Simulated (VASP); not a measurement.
# Ga18HN18 in VASP: a series of runs

Ga18HN18 is run at these levels: PBEsol, PBE+D3(BJ); tasks: single point.

All numbers are computed with VASP 6.6.1; they aren't measurements. Logs are shortened: lines on timing, memory, paths and dates and some standing lists are left out, and cuts for length are marked.

## (1) The cell of the first run

The cell holds a slab with vacuum, 74 atoms: a = 9.567 Å, b = 10.370 Å, c = 21.944 Å, α = 90.00°, β = 90.00°, γ = 90.00°.

## (2) Single point, PBEsol

The input, INCAR:

```
ALGO = Normal ; EDIFF = 1E-6
ENCUT = 520 ; GGA = PS
GGA_COMPAT = F ; ISIF = 2
ISMEAR = 0 ; LASPH = T
LCHARG = F ; LREAL = Auto
LWAVE = F ; NBANDS = 368
NELM = 120 ; NELMDL = -8
PREC = Accurate ; SIGMA = 0.03
```

The input, KPOINTS:

```
k-points
0
Gamma
  1 1 1
```

The input, POSCAR:

```
Ga18HN18
1.0
    9.5670000000      0.0000000000      0.0000000000
    0.0000000000     10.3700000000      0.0000000000
    0.0000000000      0.0000000000     21.9440950296
Ga N H
36 36 2
Direct
    0.1666666700      0.0000000000      0.1139258600
    0.0000000000      0.2500000000      0.1558772400
   -0.0002070900      0.0056182900      0.2414826800
    0.1664370600      0.2579940700      0.2809663200
    0.1631307800      0.0029734000      0.3679801500
    0.0003320500      0.2714394100      0.3969656300
    0.1666666700      0.5000000000      0.1139258600
    0.0000000000      0.7500000000      0.1558772400
   -0.0001110600      0.5071877500      0.2414343500
    0.1690400900      0.7552825200      0.2830180500
    0.1660938300      0.5073450000      0.3708032600
    0.0016001300      0.7697978300      0.3970643900
    0.5000000000      0.0000000000      0.1139258600
    0.3333333300      0.2500000000      0.1558772400
    0.3333331400      0.0067106000      0.2407326400
    0.5002306500      0.2579809100      0.2809661000
    0.5035636800      0.0029727100      0.3679886600
    0.3333397600      0.2731376500      0.3955495700
    0.5000000000      0.5000000000      0.1139258600
    0.3333333300      0.7500000000      0.1558772400
    0.3333341400      0.5066446900      0.2414041200
    0.4976309700      0.7552951800      0.2830131400
    0.5005629100      0.5073444500      0.3707880700
    0.3333455100      0.7509482600      0.4165450400
    0.8333333300      0.0000000000      0.1139258600
    0.6666666700      0.2500000000      0.1558772400
    0.6668789300      0.0056230100      0.2414772800
    0.8333379400      0.2571499300      0.2812408600
    0.8333295300      0.0038580900      0.3717448000
    0.6663406600      0.2715129200      0.3969695400
    0.8333333300      0.5000000000      0.1139258600
    0.6666666700      0.7500000000      0.1558772400
    0.6667827700      0.5071856200      0.2414356800
    0.8333337300      0.7566000200      0.2813243600
    0.8333543700      0.5045330900      0.3710468100
    0.6650852300      0.7697352300      0.3970574400
    0.1666666700      0.1885000000      0.1139258600
    0.0000000000      0.4385000000      0.1558772400
    0.0000741800      0.1928370000      0.2427398200
    0.1664562700      0.4450824600      0.2819854000
    0.1670437500      0.1907617300      0.3685894200
    0.0003166300      0.4453892900      0.4080971500
    0.1666666700      0.6885000000      0.1139258600
    0.0000000000      0.9385000000      0.1558772400
    0.0008514900      0.6942298300      0.2429095800
    0.1679262200      0.9439548000      0.2819716100
    0.1696528600      0.6948620100      0.3687242200
    0.0009570500      0.9448318900      0.4086931100
    0.5000000000      0.1885000000      0.1139258600
    0.3333333300      0.4385000000      0.1558772400
    0.3333334600      0.1935924200      0.2427005900
    0.5002149500      0.4450741300      0.2819810200
    0.4996544500      0.1907782400      0.3685991300
    0.3333377800      0.4461658800      0.4070763300
    0.5000000000      0.6885000000      0.1139258600
    0.3333333300      0.9385000000      0.1558772400
    0.3333349400      0.6933289300      0.2421976400
    0.4987461700      0.9439676500      0.2819724600
    0.4970158800      0.6948540800      0.3687145300
    0.3333454600      0.9419325400      0.4069177000
    0.8333333300      0.1885000000      0.1139258600
    0.6666666700      0.4385000000      0.1558772400
    0.6665972100      0.1928392500      0.2427388100
    0.8333343100      0.4446624300      0.2820379700
    0.8333155100      0.1916938400      0.3687807300
    0.6663584700      0.4454701700      0.4081083100
    0.8333333300      0.6885000000      0.1139258600
    0.6666666700      0.9385000000      0.1558772400
    0.6658165300      0.6942291000      0.2429095800
    0.8333346700      0.9445088300      0.2826114900
    0.8333558500      0.6922582300      0.3688595200
    0.6657204700      0.9447645400      0.4086826200
    0.3332853700      0.7136799100      0.4854165500
    0.3333375500      0.9767606000      0.4506284000
```

Potentials or basis: VASP PAW PBE potentials, release 64 (Ga_d, N, H).

On the command line:

```sh
> cat potpaw_PBE.64/Ga_d/POTCAR potpaw_PBE.64/N/POTCAR potpaw_PBE.64/H/POTCAR > POTCAR
> mpirun -np 1 vasp_gam > vasp.out
```

OUTCAR:

```text
EDIFF = 1E-6
   ENCUT = 520
   GGA = PS
   ISIF = 2
   ISMEAR = 0
   LASPH = T
   LREAL = Auto
   NELM = 120
   NELMDL = -8
   PREC = Accurate

 ion  position               nearest neighbor table
   1  0.167  0.000  0.114-  56 1.95  44 1.95  37 1.95
   2  0.000  0.250  0.156-  37 1.95  61 1.95  38 1.95  39 2.00
   3  1.000  0.006  0.241-  70 1.94  39 1.94  46 1.95  44 2.00
   4  0.166  0.258  0.281-  39 1.92  51 1.92  40 1.94  41 2.05
   5  0.163  0.003  0.368-  48 1.89  60 1.94  41 1.95  46 1.98
   6  0.000  0.271  0.397-  42 1.82  65 1.90  41 1.91
   7  0.167  0.500  0.114-  50 1.95  38 1.95  43 1.95
   8  0.000  0.750  0.156-  43 1.95  67 1.95  44 1.95  45 2.00
   9  1.000  0.507  0.241-  40 1.94  64 1.94  45 1.94  38 2.01
  10  0.169  0.755  0.283-  57 1.92  45 1.94  46 1.96  47 1.98
  11  0.166  0.507  0.371-  54 1.90  42 1.90  47 1.95  40 2.05
  12  0.002  0.770  0.397-  48 1.83  47 1.89  71 1.90
  13  0.500  0.000  0.114-  56 1.95  68 1.95  49 1.95
  14  0.333  0.250  0.156-  37 1.95  49 1.95  50 1.95  51 1.99
  15  0.333  0.007  0.241-  46 1.94  58 1.94  51 1.94  56 1.99
  16  0.500  0.258  0.281-  63 1.92  51 1.92  52 1.94  53 2.05
  17  0.504  0.003  0.368-  72 1.89  60 1.94  53 1.95  58 1.98
[... 40 lines left out ...]
  58  0.499  0.944  0.282-  15 1.94  27 1.95  22 1.96  17 1.98
  59  0.497  0.695  0.369-  36 1.89  23 1.95  24 1.97  22 1.98
  60  0.333  0.942  0.407-  74 1.02  17 1.94   5 1.94  24 1.99
  61  0.833  0.188  0.114-  26 1.95   2 1.95  25 1.95
  62  0.667  0.438  0.156-  31 1.95  19 1.95  26 1.95  33 2.01
  63  0.667  0.193  0.243-  16 1.92  28 1.92  27 1.94  26 2.00
  64  0.833  0.445  0.282-  33 1.94   9 1.94  28 1.94  35 2.05
  65  0.833  0.192  0.369-   6 1.90  30 1.90  29 1.95  28 2.04
  66  0.666  0.445  0.408-  30 1.82  35 1.89  23 1.90
  67  0.833  0.688  0.114-  32 1.95   8 1.95  31 1.95
  68  0.667  0.938  0.156-  25 1.95  13 1.95  32 1.95  27 2.00
  69  0.666  0.694  0.243-  34 1.92  33 1.94  22 1.94  32 2.00
  70  0.833  0.945  0.283-   3 1.94  27 1.94  34 1.95  29 2.05
  71  0.833  0.692  0.369-  36 1.90  12 1.90  35 1.95  34 2.03
  72  0.666  0.945  0.409-  36 1.83  17 1.89  29 1.90
  73  0.333  0.714  0.485-  24 1.56
  74  0.333  0.977  0.451-  60 1.02

  LATTYP: Found a simple orthorhombic cell.
 ALAT       =     9.5670000000
 B/A-ratio  =     1.0839343577
 C/A-ratio  =     2.2937279220

  Lattice vectors:

 A1 = (   9.5670000000,   0.0000000000,   0.0000000000)
 A2 = (   0.0000000000,  10.3700000000,   0.0000000000)
 A3 = (   0.0000000000,   0.0000000000,  21.9440950296)

Analysis of symmetry for initial positions (statically):
=====================================================================
 Subroutine PRICEL returns:
 Original cell was already a primitive cell.

 Routine SETGRP: Setting up the symmetry group for a
 simple orthorhombic supercell.

 Subroutine GETGRP returns: Found  1 space group operations
 (whereof  1 operations were pure point group operations)
 out of a pool of  8 trial point group operations.

The static configuration has the point symmetry C_1 .

Analysis of symmetry for dynamics (positions and initial velocities):
=====================================================================
 Subroutine PRICEL returns:
 Original cell was already a primitive cell.

 Routine SETGRP: Setting up the symmetry group for a
 simple orthorhombic supercell.

 Subroutine GETGRP returns: Found  1 space group operations
 (whereof  1 operations were pure point group operations)
 out of a pool of  8 trial point group operations.

The dynamic configuration has the point symmetry C_1 .

 Subroutine INISYM returns: Found  1 space group operations
 (whereof  1 operations are pure point group operations),
 and found     1 'primitive' translations

----------------------------------------------------------------------------------------

                                     Primitive cell

[... 170 lines left out ...]

 Generating k-lattice:

  Cartesian coordinates                     Fractional coordinates (reciprocal lattice)
[... 42 lines left out ...]
   PSTRESS=    0.0 pullay stress
   NELECT =     650.0000    total number of electrons
   NUPDOWN=      -1.0000    fix difference up-down
   EMIN   =  10.00;   EMAX   =-10.00  energy-range for DOS
   EFERMI =   0.00;   METHOD = LEGACY
   ISMEAR =     0;   SIGMA  =   0.03  broadening in eV -4-tet -1-fermi 0-gaus
   EFERMI_NEDOS =   21; number of points for ismear=-14 and -15
   IALGO  =     38    algorithm
   IMIX   =      4    mixing-type and parameters
     AMIX     =   0.40;   BMIX     =  1.00
     AMIX_MAG =   1.60;   BMIX_MAG =  1.00
  volume/ion in A,a.u.               =      29.42       198.53
  Fermi-wavevector in a.u.,A,eV,Ry     =   1.094179  2.067699 16.289284  1.197229
  Thomas-Fermi vector in A             =   2.230479
   LORBIT       =      0    0 simple, 1 ext, 2 COOP (PROOUT), +10 PAW based schemes
   GGA     = PS    functional components
   LHFCALC =     F    Hartree Fock is set to
   AEXX    =    0.0000 exact exchange contribution
   IVDW    =     0    specifies the selected vdW correction
   LEPSILON=     F    determine dielectric tensor
   LRPA    =     F    only Hartree local field effects (RPA)
 non-spin polarized calculation
 Gauss-broadening in eV      SIGMA  =   0.03
  energy-cutoff  :      520.00
  volume of cell :     2177.07
 maximum number of plane-waves:     29305
 NGX is ok and might be reduce to    70
   NGX = 35   NGY = 39   NGZ = 81

 number of electron     649.9999967 magnetization

 Free energy of the ion-electron system (eV)
  ---------------------------------------------------
  ext. energy  EPLUGINS =         0.00000000
  ---------------------------------------------------
  free energy    TOTEN  =      -454.26047962 eV

  energy without entropy =     -454.26047962  energy(sigma->0) =     -454.26047962

 E-fermi :  -0.8564     XC(G=0):  -5.2074

 val. band max:       -1.0539607789   @ k =   0.0000   0.0000   0.0000
 cond. band min:      -0.3287017234   @ k =   0.0000   0.0000   0.0000
 fundamental gap:      0.7252590555
 Fermi energy:        -0.8564189114

 k-point     1 :       0.0000    0.0000    0.0000
  band No.  band energies     occupation
      1     -17.4457      2.00000
      2     -17.1011      2.00000
      3     -17.0855      2.00000
      4     -16.9997      2.00000
      5     -16.9895      2.00000
      6     -16.9192      2.00000
[... 329 lines left out ...]
    336       1.8537      0.00000
    337       2.5463      0.00000
 [bands above 337 left out]

------------------------ aborting loop because EDIFF is reached ----------------------------------------

  FORCE on cell =-STRESS in cart. coord.  units (eV):
  Direction    XX          YY          ZZ          XY          YZ          ZX
  --------------------------------------------------------------------------------------
  -------------------------------------------------------------------------------------
  Total        3.8242577    -23.1230018    -25.3114075      0.0002392     -7.2487957     -0.0018304
  in kB        2.8143981    -17.0169839    -18.6275043      0.0001761     -5.3346292     -0.0013470
  external PRESSURE =     -10.9433634 kB  Pullay stress =       0.0000000 kB

 VOLUME and BASIS-vectors are now :
 -----------------------------------------------------------------------------
  energy-cutoff  :      520.00
  volume of cell :     2177.07
      direct lattice vectors                 reciprocal lattice vectors
     9.567000000  0.000000000  0.000000000     0.104525975  0.000000000  0.000000000
     0.000000000 10.370000000  0.000000000     0.000000000  0.096432015  0.000000000
     0.000000000  0.000000000 21.944095030     0.000000000  0.000000000  0.045570346

 POSITION                                       TOTAL-FORCE (eV/Angst)
 -----------------------------------------------------------------------------------
      1.59450      0.00000      2.50000        -0.014959      1.976431      1.778914
      0.00000      2.59250      3.42058        -0.000442     -0.954305     -1.261465
      9.56502      0.05826      5.29912         0.000692      0.011225      0.000128
      1.59230      2.67540      6.16555         0.002131      0.002070     -0.011963
      1.56067      0.03083      8.07499        -0.019255     -0.023867      0.031624
      0.00318      2.81483      8.71105        -0.004284      0.113090     -0.175194
[... 66 lines left out ...]
      3.18854      7.40086     10.65203         0.000696      0.011600     -0.100697
      3.18904     10.12901      9.88863        -0.000056      0.034620      0.151165
 -----------------------------------------------------------------------------------
    total drift:                               -0.000420     -0.017475      0.004202

  FREE ENERGIE OF THE ION-ELECTRON SYSTEM (eV)
  ---------------------------------------------------
  free  energy   TOTEN  =      -454.2604796178 eV

  energy  without entropy=     -454.2604796178  energy(sigma->0) =     -454.26047962
```

Run time: 78 min. Hardware: 1 thread of Intel Xeon 8259CL, shared host; peak memory 1.8 GiB.

What came out:

```yaml
Free_energy: -454.2605 eV
Largest_force: 2.683 eV/Å
Band_gap_on_the_k_mesh: 0.73 eV
```

Forces in eV/Å, atoms in the order of the input:
```
Ga  -0.015  1.976  1.779
Ga   0.000 -0.954 -1.261
Ga   0.001  0.011  0.000
Ga   0.002  0.002 -0.012
Ga  -0.019 -0.024  0.032
Ga  -0.004  0.113 -0.175
Ga   0.002  1.991  1.769
Ga   0.038 -1.004 -1.179
Ga   0.002  0.006  0.004
Ga   0.000 -0.002  0.002
Ga   0.007 -0.025  0.066
Ga   0.008  0.104 -0.184
Ga   0.015  1.977  1.779
Ga   0.000 -0.917 -1.301
Ga   0.000  0.005  0.000
Ga  -0.001  0.003 -0.011
Ga   0.020 -0.023  0.030
Ga   0.000  0.117 -0.177
Ga  -0.002  1.991  1.769
Ga   0.000 -1.019 -1.220
Ga   0.000  0.012 -0.001
Ga   0.000 -0.002  0.002
Ga  -0.006 -0.024  0.067
Ga  -0.001  0.064 -0.142
Ga   0.000  1.979  1.812
Ga   0.000 -0.954 -1.261
Ga  -0.001  0.011  0.001
Ga  -0.001  0.001 -0.006
Ga  -0.001 -0.022  0.054
Ga   0.004  0.112 -0.175
Ga   0.000  1.974  1.754
Ga  -0.038 -1.004 -1.179
Ga  -0.002  0.007  0.004
Ga   0.000  0.006 -0.005
Ga  -0.001 -0.028  0.061
Ga  -0.008  0.106 -0.184
N    0.004 -0.704  0.616
N   -0.003 -0.318 -0.804
N    0.001  0.006  0.015
N    0.001 -0.013 -0.033
N    0.002  0.041  0.031
N   -0.002 -0.121 -0.239
N   -0.012 -0.680  0.596
N    0.003 -0.304 -0.787
N   -0.007 -0.008  0.013
N   -0.002  0.001 -0.011
N   -0.042  0.004  0.037
N    0.001 -0.119 -0.241
N   -0.003 -0.704  0.615
N    0.000 -0.336 -0.829
N    0.000  0.001  0.011
N   -0.001 -0.013 -0.032
N   -0.003  0.040  0.030
N    0.000 -0.115 -0.232
N    0.012 -0.680  0.596
N    0.000 -0.302 -0.851
N    0.000 -0.005  0.017
N    0.002  0.001 -0.011
N    0.041  0.004  0.038
N   -0.001 -0.100 -0.298
N    0.000 -0.707  0.606
N    0.003 -0.318 -0.804
N    0.000  0.006  0.014
N    0.000 -0.010 -0.033
N    0.001  0.038  0.035
N    0.002 -0.124 -0.240
N    0.000 -0.670  0.624
N   -0.003 -0.304 -0.787
N    0.008 -0.008  0.013
N    0.000 -0.012 -0.031
N    0.001  0.037  0.032
N    0.000 -0.117 -0.240
H    0.001  0.012 -0.101
H    0.000  0.035  0.151
```

Caveat: the k points lie up to 0.66 Å⁻¹ apart; there is no dipole correction, which matters where the two faces differ; the PAW data sets were made with another functional, which shifts forces and pressure a little.

(Part 1 of 2 ends here.)
